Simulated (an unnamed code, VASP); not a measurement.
## Two plane-wave programs on Zr2HS4

INCAR

```
PREC = Accurate
ENCUT = 400
EDIFF = 1E-6
ISMEAR = 0
SIGMA = 0.05
LREAL = False
LASPH = True
NELM = 120
ALGO = Normal
ISIF = 2
LWAVE = False
LCHARG = False
LDIPOL = True
IDIPOL = 3
DIPOL = 0.5 0.5 0.281
GGA = PE
IVDW = 12
NBANDS = 62
GGA_COMPAT = False
NELMDL = -8
```

KPOINTS

```
regular mesh
0
Gamma
  6 6 1
```

Contents of POSCAR:

```
Zr2HS4
1.0
    7.2976778227      0.0000000000      0.0000000000
   -3.6488389114      6.3199743831      0.0000000000
    0.0000000000      0.0000000000     20.9171506047
S Zr H
8 4 2
Direct
    0.3333333333      0.1666666667      0.1912306354
    0.3333333333      0.6666666667      0.1912306354
    0.8333333333      0.1666666667      0.1912306354
    0.8333333333      0.6666666667      0.1912306354
    0.1666666667      0.3333333333      0.3306927762
    0.1666666667      0.8333333333      0.3306927762
    0.6666666667      0.3333333333      0.3306927762
    0.6666666667      0.8333333333      0.3306927762
    0.0000000000      0.0000000000      0.2609617058
    0.0000000000      0.5000000000      0.2609617058
    0.5000000000      0.0000000000      0.2609617058
    0.5000000000      0.5000000000      0.2609617058
    0.3036654916      0.6963345084      0.3981015752
    0.3630011751      0.6369988249      0.3981015752
```

Input for the unnamed code:

```yaml
crystal:
  lattice:
    - [7.2976778227, 0.0, 0.0]
    - [-3.6488389114, 6.3199743831, 0.0]
    - [0.0, 0.0, 20.9171506047]
  atoms:
    - { symbol: S, position: [0.3333333333, 0.1666666667, 0.1912306354] }
    - { symbol: S, position: [0.3333333333, 0.6666666667, 0.1912306354] }
    - { symbol: S, position: [0.8333333333, 0.1666666667, 0.1912306354] }
    - { symbol: S, position: [0.8333333333, 0.6666666667, 0.1912306354] }
    - { symbol: Zr, position: [0.0, 0.0, 0.2609617058] }
    - { symbol: Zr, position: [0.0, 0.5, 0.2609617058] }
    - { symbol: Zr, position: [0.5, 0.0, 0.2609617058] }
    - { symbol: Zr, position: [0.5, 0.5, 0.2609617058] }
    - { symbol: S, position: [0.1666666667, 0.3333333333, 0.3306927762] }
    - { symbol: S, position: [0.1666666667, 0.8333333333, 0.3306927762] }
    - { symbol: S, position: [0.6666666667, 0.3333333333, 0.3306927762] }
    - { symbol: S, position: [0.6666666667, 0.8333333333, 0.3306927762] }
    - { symbol: H, position: [0.3036654916, 0.6963345084, 0.3981015752] }
    - { symbol: H, position: [0.3630011751, 0.6369988249, 0.3981015752] }
basis:
  ecutwfc: 420
kpoints:
  mp_grid: { grid: [6, 6, 1] }
hamiltonian:
  xc: pbe
  pseudopotentials: { kind: paw, paw: { folder: soft_1 } }
  dispersion: d3bj
scf:
  occupations: { method: gaussian, width: 0.05 }
output:
  forces: true
  eigenvalues: true
efield:
  axis: 3
  dipole_correction: true
  ramp_width: 0.04
```

Alike in both runs: task single point; functional PBE; dispersion D3(BJ); k mesh 6 × 6 × 1; occupations gaussian, width 0.05 eV; no spin polarisation.

```csv
,VASP,unnamed code
version,VASP 6.6.1,unnamed code
potentials or method,"VASP PAW PBE potentials, release 64 (S, Zr_sv, H)","scalar-relativistic, plane waves, PAW"
plane-wave cutoff (eV),400,420
valence electrons in the cell,98,98
```

|  | VASP | unnamed code | unnamed code less VASP |
| --- | --- | --- | --- |
| gap on the k mesh at the Fermi level (eV) | 1.11 | 1.11 | +0.003 |
| least direct gap on the mesh (eV) | 1.11 | 1.11 | +0.003 |
| rms of the force components (eV/Å) | 0.140 | 0.141 | +0.0006 |

Cost of the runs:

- unnamed code: 55 s of wall time on 2 threads of an Arm Neoverse V1, started by `dft run input.yaml --threads 2 --pin off --max-ram 6144MiB --backend cpu --events-out ev --progress --plain --runs-dir out`.

Each time is that of a single run on a shared host, so it is rough. A run may also have computed things that aren't shown. The unnamed code was a development build.
